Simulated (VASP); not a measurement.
The system is V.

```
CELL_PARAMETERS angstrom
-1.51435 1.51435 1.51435
1.51435 -1.51435 1.51435
1.51435 1.51435 -1.51435
ATOMIC_POSITIONS crystal
V 0.00000 0.00000 0.00000
```

Base run:

* Program: VASP 6.6.1
* Functional: PBE
* Dispersion: D4
* Potentials or basis: VASP PAW PBE potentials, release 64 (V_sv)
* Cutoff: 500 eV
* k mesh: 11 × 11 × 11, shifted
* Occupations: fermi-dirac, width 0.25 eV
* Spin: collinear spin, ferromagnetic start
* Starting moments: [1.5] μB

Its results: pressure -6.9 GPa; net moment 0.00 μB per cell.

Problem. The run is repeated on the same cell with these changes: occupations from fermi-dirac, width 0.25 eV to fermi-dirac, width 0.025 eV. What comes out?

Solution. Pressure -8.7 GPa; net moment 0.00 μB per cell.

Caveats: the cell stands under tension; the moments typed at the start vanished in this run; so wide a smearing shifts energies and pressures (at least some runs).

Cost: of two timed runs behind this (PBE+D4 single point), the shorter took 28 s of wall time and the longer 31 s, on one MPI rank of Intel Xeon (Emerald Rapids) or Intel Xeon 8481C. Launch command: `mpirun -np 1 vasp_std > vasp.out`. The hosts were shared, so the times are rough.
